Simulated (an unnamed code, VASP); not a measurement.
CuO in VASP and in the unnamed code

```
Cu O
1.0
     0.00000    2.11656    2.11656
     2.11656    0.00000    2.11656
     2.11656    2.11656    0.00000
Cu O
1 1
Direct
  0.00000 0.00000 0.00000
  0.50000 0.50000 0.50000
```

Alike in both runs: task single point; functional RPBE; k mesh 6 × 6 × 6; occupations gaussian, width 0.1 eV; collinear spin.

|  | VASP | unnamed code |
| --- | --- | --- |
| version | VASP 6.6.1 | unnamed code |
| potentials or method | VASP PAW PBE potentials, release 64 (Cu, O) | scalar-relativistic, plane waves, PAW |
| plane-wave cutoff (eV) | 600 | 420 |
| valence electrons in the cell | 17 | 25 |

VASP gave:

```
gap on the k mesh at the Fermi level (eV)                     : none
pressure (GPa)                                                : 8.1
net moment per atom (μB)                                      : 0.34
size of the moment on the site where the two differ most (μB) : 0.23
```

Q: Estimate the unnamed code's values.

A: gap on the k mesh at the Fermi level (eV): none; pressure (GPa): 8.1; net moment per atom (μB): 0.34; size of the moment on the site where the two differ most (μB): 0.24.

VASP's potentials were made for PBE, not for RPBE. Site moments also hang on the region over which each program counts them. A gap of «none» marks a metal or a gap that the smearing closes. VASP's potentials hold 17 valence electrons a cell and the unnamed code's 25, so a difference there can come from the potentials and not from the codes.

The k mesh is coarse, so the values compare programs but aren't converged.

How long it took:

|  | VASP | unnamed code |
| --- | --- | --- |
| wall time | not given | 4.4 s |
| run on | 1 core | 1 thread |
| processor | Intel Xeon 8259CL | not recorded |
| launch command | `mpirun -np 1 vasp_std > vasp.out` | `dft run input.yaml --threads 1 --pin off --max-ram 1331MiB --backend cpu --events-out ev --progress --plain --runs-dir out` |

Each run was timed once on a host shared with other jobs, which can slow it. A time includes anything else that the run computed. The unnamed code was a development build.
